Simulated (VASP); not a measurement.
# TiAl3 in VASP: single point with PBEsol

Aim: the single point of TiAl3 with PBEsol.

Program: VASP 6.6.1. These are calculated values, not measurements. Logs are shortened: lines on timing, memory, paths and dates and some standing lists are left out, and cuts for length are marked.

**1. The cell of the first run**

The typed cell holds 4 atoms: a = 3.948 Å, b = 3.948 Å, c = 3.949 Å, α = 90.00°, β = 88.85°, γ = 90.00°.

**2. Single point, PBEsol (shear of c along a, cell held: +2.0 %)**

INCAR reads:

```
SYSTEM = TiAl3
PREC = Accurate
ENCUT = 520
EDIFF = 1E-6
ISMEAR = 0
SIGMA = 0.1
LREAL = .False.
LASPH = .True.
NELM = 100
ALGO = Fast
ISIF = 2
LWAVE = .False.
LCHARG = .True.
GGA = PS
LELF = .True.
LVHAR = .True.
NBANDS = 18
```

KPOINTS reads:

```
Automatic mesh
0
Gamma
  14 14 14
  0 0 0
```

POSCAR reads:

```
TiAl3
1.0
    3.9483448104      0.0000000000      0.0000000000
    0.0000000000      3.9483448104      0.0000000000
    0.0789668962      0.0000000000      3.9483448104
Ti Al
1 3
Direct
    0.0000000000      0.0000000000      0.0000000000
    0.5000000000      0.5000000000      0.0000000000
    0.5000000000      0.0000000000      0.5000000000
    0.0000000000      0.5000000000      0.5000000000
```

Potentials or basis: VASP PAW PBE potentials, release 64 (Ti_sv, Al).

Command:

```console
$ cat potpaw_PBE.64/Ti_sv/POTCAR potpaw_PBE.64/Al/POTCAR > POTCAR
$ mpirun -np 1 vasp_std > vasp.out
```

OUTCAR:

```text
SYSTEM = TiAl3
   PREC = Accurate
   ENCUT = 520
   EDIFF = 1E-6
   ISMEAR = 0
   LREAL = .False.
   LASPH = .True.
   NELM = 100
   ISIF = 2
   GGA = PS

 ion  position               nearest neighbor table
   1  0.000  0.000  0.000-   3 2.76   3 2.76   2 2.79   2 2.79   2 2.79   2 2.79   4 2.79   4 2.79
                             4 2.79   4 2.79   3 2.82   3 2.82
   2  0.500  0.500  0.000-   4 2.76   4 2.76   1 2.79   1 2.79   1 2.79   1 2.79   3 2.79   3 2.79
                             3 2.79   3 2.79   4 2.82   4 2.82
   3  0.500  0.000  0.500-   1 2.76   1 2.76   4 2.79   4 2.79   4 2.79   4 2.79   2 2.79   2 2.79
                             2 2.79   2 2.79   1 2.82   1 2.82
   4  0.000  0.500  0.500-   2 2.76   2 2.76   3 2.79   3 2.79   3 2.79   3 2.79   1 2.79   1 2.79
                             1 2.79   1 2.79   2 2.82   2 2.82

  LATTYP: Found a simple monoclinic cell.
 ALAT       =     3.9483448104
 B/A-ratio  =     1.0000000000
 C/A-ratio  =     1.0001999800
 COS(beta)  =    -0.0199960012

  Lattice vectors:

 A1 = (   3.9483448104,   0.0000000000,   0.0000000000)
 A2 = (   0.0000000000,  -3.9483448104,   0.0000000000)
 A3 = (  -0.0789668962,   0.0000000000,  -3.9483448104)

Analysis of symmetry for initial positions (statically):
=====================================================================
 Subroutine PRICEL returns:
 Original cell was already a primitive cell.

 Routine SETGRP: Setting up the symmetry group for a
 simple monoclinic supercell.

 Subroutine GETGRP returns: Found  4 space group operations
 (whereof  4 operations were pure point group operations)
 out of a pool of  4 trial point group operations.

The static configuration has the point symmetry C_2h.

Analysis of symmetry for dynamics (positions and initial velocities):
=====================================================================
 Subroutine PRICEL returns:
 Original cell was already a primitive cell.

 Routine SETGRP: Setting up the symmetry group for a
 simple monoclinic supercell.

 Subroutine GETGRP returns: Found  4 space group operations
 (whereof  4 operations were pure point group operations)
 out of a pool of  4 trial point group operations.

The dynamic configuration has the point symmetry C_2h.

 Subroutine INISYM returns: Found  4 space group operations
 (whereof  4 operations are pure point group operations),
 and found     1 'primitive' translations

----------------------------------------------------------------------------------------

                                     Primitive cell

  volume of cell :      61.5524

  direct lattice vectors                    reciprocal lattice vectors
     3.948344810  0.000000000  0.000000000     0.253270686  0.000000000 -0.005065414
     0.000000000  3.948344810  0.000000000     0.000000000  0.253270686  0.000000000
     0.078966896  0.000000000  3.948344810     0.000000000  0.000000000  0.253270686

  length of vectors
     3.948344810  3.948344810  3.949134400     0.253321335  0.253270686  0.253270686

  position of ions in fractional coordinates (direct lattice)
     0.000000000  0.000000000  0.000000000
     0.500000000  0.500000000  0.000000000
     0.500000000  0.000000000  0.500000000
     0.000000000  0.500000000  0.500000000

  ion indices of the primitive-cell ions
   primitive index   ion index
                 1           1
                 2           2
                 3           3
                 4           4

----------------------------------------------------------------------------------------

 KPOINTS: Automatic mesh

Automatic generation of k-mesh.
 Grid dimensions read from file:
 generate k-points for:   14   14   14

 Generating k-lattice:

  Cartesian coordinates                     Fractional coordinates (reciprocal lattice)
     0.018090763  0.000000000 -0.000361815     0.071428571  0.000000000  0.000000000
     0.000000000  0.018090763  0.000000000     0.000000000  0.071428571  0.000000000
     0.000000000  0.000000000  0.018090763     0.000000000  0.000000000  0.071428571

  Length of vectors
     0.018094381  0.018090763  0.018090763

  Shift w.r.t. Gamma in fractional coordinates (k-lattice)
     0.000000000  0.000000000  0.000000000

 Subroutine IBZKPT returns following result:
 ===========================================

 Found    800 irreducible k-points:

 Following reciprocal coordinates:
            Coordinates               Weight
  0.000000  0.000000  0.000000      1.000000
  0.071429  0.000000 -0.000000      2.000000
  0.142857  0.000000 -0.000000      2.000000
  0.214286  0.000000 -0.000000      2.000000
  0.285714  0.000000  0.000000      2.000000
  0.357143  0.000000  0.000000      2.000000
[... 16 lines left out ...]
  0.428571  0.142857 -0.000000      4.000000
  0.500000  0.142857 -0.000000      2.000000
 [... further k-points ...]
   k-points           NKPTS =    800   k-points in BZ     NKDIM =    800   number of bands    NBANDS=     18
   number of dos      NEDOS =    301   number of ions     NIONS =      4
   total plane-waves  NPLWV =  27000
   dimension x,y,z NGX =    30 NGY =   30 NGZ =   30
   dimension x,y,z NGXF=    60 NGYF=   60 NGZF=   60
   ions per type =               1   3
   NGX,Y,Z   is equivalent  to a cutoff of  12.63, 12.63, 12.63 a.u.
   NGXF,Y,Z  is equivalent  to a cutoff of  25.26, 25.26, 25.26 a.u.
 SYSTEM =  TiAl3
   PREC   = accura    normal or accurate (medium, high low for compatibility)
   ISTART =      0    job   : 0-new  1-cont  2-samecut
   ICHARG =      2    charge: 1-file 2-atom 10-const
   ISPIN  =      1    spin polarized calculation?
   LNONCOLLINEAR =      F non collinear calculations
   LSORBIT =      F    spin-orbit coupling
   LASPH  =      T    aspherical Exc in radial PAW
   ENCUT  =  520.0 eV  38.22 Ry    6.18 a.u.   7.34  7.34  7.34*2*pi/ulx,y,z
   NELM   =    100;   NELMIN=  2; NELMDL= -5     # of ELM steps
   EDIFF  = 0.1E-05   stopping-criterion for ELM
   LREAL  =      F    real-space projection
   EDIFFG = 0.1E-04   stopping-criterion for IOM
   NSW    =      0    number of steps for IOM
   IBRION =     -1    ionic relax: 0-MD 1-quasi-New 2-CG
   NFREE  =      0    steps in history (QN), initial steepest desc. (CG)
   ISIF   =      2    stress and relaxation
   ISYM   =      2    0-nonsym 1-usesym 2-fastsym
   POTIM  = 0.5000    time-step for ionic-motion
   TEBEG  =    0.0;   TEEND  =   0.0 temperature during run
   PSTRESS=    0.0 pullay stress
   NELECT =      21.0000    total number of electrons
   NUPDOWN=      -1.0000    fix difference up-down
   EMIN   =  10.00;   EMAX   =-10.00  energy-range for DOS
   EFERMI =   0.00;   METHOD = LEGACY
   ISMEAR =     0;   SIGMA  =   0.10  broadening in eV -4-tet -1-fermi 0-gaus
   EFERMI_NEDOS =   21; number of points for ismear=-14 and -15
   IALGO  =     68    algorithm
   IMIX   =      4    mixing-type and parameters
     AMIX     =   0.40;   BMIX     =  1.00
     AMIX_MAG =   1.60;   BMIX_MAG =  1.00
  volume/ion in A,a.u.               =      15.39       103.84
  Fermi-wavevector in a.u.,A,eV,Ry     =   1.143930  2.161715 17.804261  1.308576
  Thomas-Fermi vector in A             =   2.280624
   LORBIT       =      0    0 simple, 1 ext, 2 COOP (PROOUT), +10 PAW based schemes
   GGA     = PS    functional components
   LHFCALC =     F    Hartree Fock is set to
   AEXX    =    0.0000 exact exchange contribution
   IVDW    =     0    specifies the selected vdW correction
   LEPSILON=     F    determine dielectric tensor
   LRPA    =     F    only Hartree local field effects (RPA)
 non-spin polarized calculation
 RMM-DIIS sequential band-by-band and
 Gauss-broadening in eV      SIGMA  =   0.10
  energy-cutoff  :      520.00
  volume of cell :       61.55
 maximum number of plane-waves:      1683
 NGX is ok and might be reduce to    30

 number of electron      20.9999995 magnetization

 Free energy of the ion-electron system (eV)
  ---------------------------------------------------
  ext. energy  EPLUGINS =         0.00000000
  ---------------------------------------------------
  free energy    TOTEN  =       -22.11989921 eV

  energy without entropy =      -22.10839943  energy(sigma->0) =      -22.11414932

 E-fermi :   9.1177     XC(G=0): -10.9373

 val. band max:        9.1141363099   @ k =  -0.0714   0.3571   0.0714
 cond. band min:       9.1195102905   @ k =   0.2857   0.4286   0.1429
 fundamental gap:      0.0053739806
 Fermi energy:         9.1176623956

 k-point     1 :       0.0000    0.0000    0.0000
  band No.  band energies     occupation
      1     -47.6022      2.00000
      2     -24.0181      2.00000
      3     -24.0104      2.00000
      4     -24.0024      2.00000
      5      -1.7487      2.00000
      6       5.9847      2.00000
[... 10 lines left out ...]
     17      14.6487      0.00000
     18      14.8459      0.00000

 k-point     2 :       0.0714    0.0000   -0.0000
  band No.  band energies     occupation
      1     -47.6021      2.00000
      2     -24.0186      2.00000
      3     -24.0103      2.00000
      4     -24.0029      2.00000
      5      -1.6987      2.00000
      6       5.5540      2.00000
[... 10 lines left out ...]
     17      14.6553      0.00000
     18      14.7950      0.00000

 k-point     3 :       0.1429    0.0000   -0.0000
  band No.  band energies     occupation
      1     -47.6020      2.00000
      2     -24.0202      2.00000
      3     -24.0101      2.00000
      4     -24.0040      2.00000
      5      -1.5496      2.00000
      6       4.7529      2.00000
[... 10 lines left out ...]
     17      14.4397      0.00000
     18      14.4931      0.00000

 k-point     4 :       0.2143    0.0000   -0.0000
  band No.  band energies     occupation
      1     -47.6018      2.00000
      2     -24.0231      2.00000
      3     -24.0098      2.00000
      4     -24.0051      2.00000
      5      -1.3034      2.00000
      6       3.8789      2.00000
[... 375 lines left out ...]
      4     -24.0059      2.00000
      5      -0.3564      2.00000
      6       2.3796      2.00000
[... 10 lines left out ...]
     17      13.1841      0.00000
     18      14.6153      0.00000

 k-point    23 :       0.4286    0.1429   -0.0000
  band No.  band energies     occupation
      1     -47.6012      2.00000
      2     -24.0325      2.00000
      3     -24.0128      2.00000
      4     -24.0060      2.00000
      5       0.1135      2.00000
      6       1.6747      2.00000
[... 10 lines left out ...]
     17      13.0992      0.00000
     18      14.5770      0.00000

 k-point    24 :       0.5000    0.1429   -0.0000
  band No.  band energies     occupation
      1     -47.6011      2.00000
      2     -24.0334      2.00000
      3     -24.0127      2.00000
      4     -24.0060      2.00000
      5       0.4271      2.00000
      6       1.2820      2.00000
[... 10 lines left out ...]
     17      13.0622      0.00000
     18      14.5691      0.00000

 [... further k-points ...]

------------------------ aborting loop because EDIFF is reached ----------------------------------------

  FORCE on cell =-STRESS in cart. coord.  units (eV):
  Direction    XX          YY          ZZ          XY          YZ          ZX
  --------------------------------------------------------------------------------------
  -------------------------------------------------------------------------------------
  Total        0.0536795      0.0081234      0.0699267      0.0000000      0.0000000     -0.6448968
  in kB        1.3972490      0.2114482      1.8201549      0.0000000      0.0000000    -16.7863238
  external PRESSURE =       1.1429507 kB  Pullay stress =       0.0000000 kB

 VOLUME and BASIS-vectors are now :
 -----------------------------------------------------------------------------
  energy-cutoff  :      520.00
  volume of cell :       61.55
      direct lattice vectors                 reciprocal lattice vectors
     3.948344810  0.000000000  0.000000000     0.253270686  0.000000000 -0.005065414
     0.000000000  3.948344810  0.000000000     0.000000000  0.253270686  0.000000000
     0.078966896  0.000000000  3.948344810     0.000000000  0.000000000  0.253270686

 POSITION                                       TOTAL-FORCE (eV/Angst)
 -----------------------------------------------------------------------------------
      0.00000      0.00000      0.00000         0.000000      0.000000      0.000000
      1.97417      1.97417      0.00000         0.000000      0.000000      0.000000
      2.01366      0.00000      1.97417        -0.000000      0.000000      0.000000
      0.03948      1.97417      1.97417        -0.000000      0.000000      0.000000
 -----------------------------------------------------------------------------------
    total drift:                               -0.000000     -0.000000      0.000000

  FREE ENERGIE OF THE ION-ELECTRON SYSTEM (eV)
  ---------------------------------------------------
  free  energy   TOTEN  =       -22.1198992129 eV

  energy  without entropy=      -22.1083994281  energy(sigma->0) =      -22.11414932
```

Run time: 41 min. Hardware: 1 thread of AMD EPYC 9755, shared host; peak memory 0.79 GiB.

What came out:

| Property | Result |
| --- | --- |
| Free energy | -22.1199 eV |
| Pressure | 0.1 GPa |
| Band gap on the k mesh | zero (an odd number of electrons rules out a gap without spin polarisation) |

Stress tensor (GPa, compression positive):
```
 0.14  0.00 -1.68
 0.00  0.02  0.00
-1.68  0.00  0.18
```

Levels at points of the mesh, in eV from the Fermi level:
| k point | band 6 | band 7 | band 8 | band 9 | band 10 | band 11 | band 12 | band 13 | band 14 | band 15 |
| --- | --- | --- | --- | --- | --- | --- | --- | --- | --- | --- |
| (0.00, 0.00, 0.00) | -3.13 | -3.13 | -2.23 | -2.18 | -2.13 | 0.13 | 0.13 | 0.14 | 0.68 | 4.13 |
| (0.50, 0.00, 0.00) | -8.04 | -2.31 | -2.29 | -2.21 | 0.39 | 0.67 | 0.73 | 0.94 | 1.01 | 1.41 |
| (0.00, 0.50, 0.00) | -8.04 | -2.32 | -2.26 | -2.23 | 0.38 | 0.73 | 0.75 | 0.93 | 0.99 | 1.37 |
| (0.50, 0.50, 0.00) | -6.16 | -6.15 | -5.08 | -1.29 | -1.29 | 0.62 | 0.86 | 1.08 | 1.13 | 3.55 |
| (0.00, 0.00, 0.50) | -8.04 | -2.31 | -2.29 | -2.21 | 0.39 | 0.67 | 0.73 | 0.93 | 1.01 | 1.42 |
| (0.50, 0.00, 0.50) | -6.27 | -6.04 | -5.08 | -1.32 | -1.24 | 0.61 | 0.86 | 1.09 | 1.13 | 3.46 |
| (0.00, 0.50, 0.50) | -6.16 | -6.16 | -5.08 | -1.29 | -1.28 | 0.62 | 0.86 | 1.08 | 1.13 | 3.56 |
| (0.50, 0.50, 0.50) | -5.18 | -5.07 | -5.03 | -3.62 | -3.53 | -3.44 | 0.17 | 1.19 | 1.19 | 2.74 |

Caveat: the cell differs from its parent crystal (shear of c along a, cell held: +2.0 %); the PAW data sets were made with another functional, which shifts forces and pressure a little.
